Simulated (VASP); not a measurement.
Mn: relaxation of cell and atoms with BLYP

The system is Mn.

```
Mn
1.0
     2.55179    0.00000    0.00000
    -1.27589    2.20991    0.00000
     0.00000    0.00000    8.33414
Mn
4
Direct
  0.00000 0.00000 0.00000
  0.00000 0.00000 0.50000
  0.33333 0.66667 0.25000
  0.66667 0.33333 0.75000
```

* Program: VASP 6.6.1
* Task: relaxation of cell and atoms
* Functional: BLYP
* Potentials or basis: VASP PAW PBE potentials, release 64 (Mn_pv)
* Cutoff: 600 eV
* k mesh: 14 × 14 × 4
* Occupations: fermi-dirac, width 0.1 eV
* Spin: no spin polarisation
* Dipole correction: no
* Further INCAR settings: ALGO = Normal; EDIFF = 1e-06; IBRION = 2; EDIFFG = -0.01; NSW = 80; ISIF = 3

```yaml
Relaxed_volume: 11.11 Å³/atom
Relaxed_cell: a = 2.517 Å, b = 2.517 Å, c = 8.100 Å, α = 90.00°, β = 90.00°, γ = 120.00°
Space_group_after_relaxing_to_0.05_Å: P6_3/mmc (No. 194)
Energy_gained_by_relaxing: 27.2 meV/atom
Ionic_steps: 9
Pressure_after_relaxing: 0.0 GPa
Band_gap_on_the_k_mesh: zero (band 26 reaches 11.93 eV, above the bottom of band 27 at 9.68 eV)
```

The path:
```
step  energy change (eV)  largest force (eV/Å)  pressure (GPa)  volume (Å³)
   1              0.0000                0.0000          -12.33        47.00
   2              0.1170                0.0000           23.32        41.11
   3             -0.1065                0.0000           -0.13        44.47
   4             -0.1066                0.0000            0.12        44.42
   5             -0.1065                0.0000            0.41        44.36
   6             -0.1088                0.0000            0.31        44.38
   7             -0.1088                0.0000            0.31        44.38
   8             -0.1088                0.0000           -0.39        44.51
   9             -0.1089                0.0000           -0.03        44.45
```

Final structure:
```
Mn
1.0
     2.51719    0.00000    0.00000
    -1.25860    2.17995    0.00000
     0.00000    0.00000    8.09956
Mn
4
Direct
  0.00000 0.00000 0.00000
  0.00000 0.00000 0.50000
  0.33333 0.66667 0.25000
  0.66667 0.33333 0.75000
```

Levels at points of the mesh, in eV from the Fermi level:
```csv
k point,band 23,band 24,band 25,band 26,band 27,band 28,band 29,band 30
"(0.00, 0.00, 0.00)",-0.96,-0.75,-0.75,-0.70,-0.70,0.21,0.21,0.64
"(0.50, 0.00, 0.00)",-0.52,0.09,0.09,1.48,1.63,1.64,1.74,1.84
"(0.00, 0.00, 0.50)",-0.89,-0.89,-0.89,-0.89,-0.51,-0.51,0.46,0.46
"(0.50, 0.00, 0.50)",-0.33,-0.33,0.24,0.24,1.21,1.21,1.65,1.65
```

It took 7.2 min on 1 thread of Intel(R) Xeon(R) 6975P-C (Granite Rapids), with other jobs on the host, peak memory 0.23 GiB.

Caveat: the PAW data sets were made with another functional, which shifts forces and pressure a little; the run has no spin polarisation. Spin polarisation is off, so any magnetic state and its effect on volume and gap are missing.
